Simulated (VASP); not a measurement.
Set up this calculation in VASP 6.6.1, as the native input.

```
Task                   : single point
Functional             : PBEsol
Potentials or basis    : VASP PAW PBE potentials, release 64 (Zn, O_h, H_h)
Cutoff                 : 1000 eV
k mesh                 : 4 × 4 × 8
Occupations            : gaussian, width 0.05 eV
Spin                   : no spin polarisation
Dipole correction      : no
Further INCAR settings : ALGO = Normal; EDIFF = 1e-06; NBANDS = 46
```

The structure of Zn4HO4 (a cell with a defect) lies in POSCAR:

```
Zn4HO4
1.0
    5.5148137916      0.0000000000      0.0000000000
    0.0000000000      5.5148137916      0.0000000000
    0.0000000000      0.0000000000      3.2430062931
Zn O H
4 4 1
Direct
    0.1820657240      0.1820657240      0.5000000000
    0.8179342760      0.8179342760      0.5000000000
    0.6820657240      0.3179342760      0.0000000000
    0.3179342760      0.6820657240      0.0000000000
    0.8180023132      0.1819976868      0.5000000000
    0.1819976868      0.8180023132      0.5000000000
    0.6819976868      0.6819976868      0.0000000000
    0.3180023132      0.3180023132      0.0000000000
    1.0000405349     -0.1180023132      0.3000000000
```

These files were run (other wordings do the same):

INCAR

```
  ALGO = Normal
  EDIFF = 1E-6
  ENCUT = 1000
  GGA = PS
  GGA_COMPAT = F
  ISIF = 2
  ISMEAR = 0
  LASPH = T
  LCHARG = T
  LELF = T
  LREAL = F
  LVHAR = T
  LWAVE = F
  NBANDS = 46
  NELM = 120
  PREC = Accurate
  SIGMA = 0.05
```

KPOINTS

```
k-points
0
Gamma
  4 4 8
```

Potentials or basis: VASP PAW PBE potentials, release 64 (Zn, O_h, H_h).

The run is started by

```bash
$ cat potpaw_PBE.64/Zn/POTCAR potpaw_PBE.64/O_h/POTCAR potpaw_PBE.64/H_h/POTCAR > POTCAR
$ mpirun -np 1 vasp_std > vasp.out
```

Results of the run:

The pressure is 14.3 GPa. The largest force is 9.518 eV/Å and the band gap on the k mesh is zero (an odd number of electrons rules out a gap without spin polarisation).

Caveat: the PAW data sets were made with another functional, which shifts forces and pressure a little; an odd number of electrons without spin polarisation forces a metal; a magnetic or distorted state may lie lower.

Wall time 7.8 min on 1 thread of AMD EPYC 9R45 96-Core Processor (Zen 5) (shared host), peak memory 0.76 GiB.
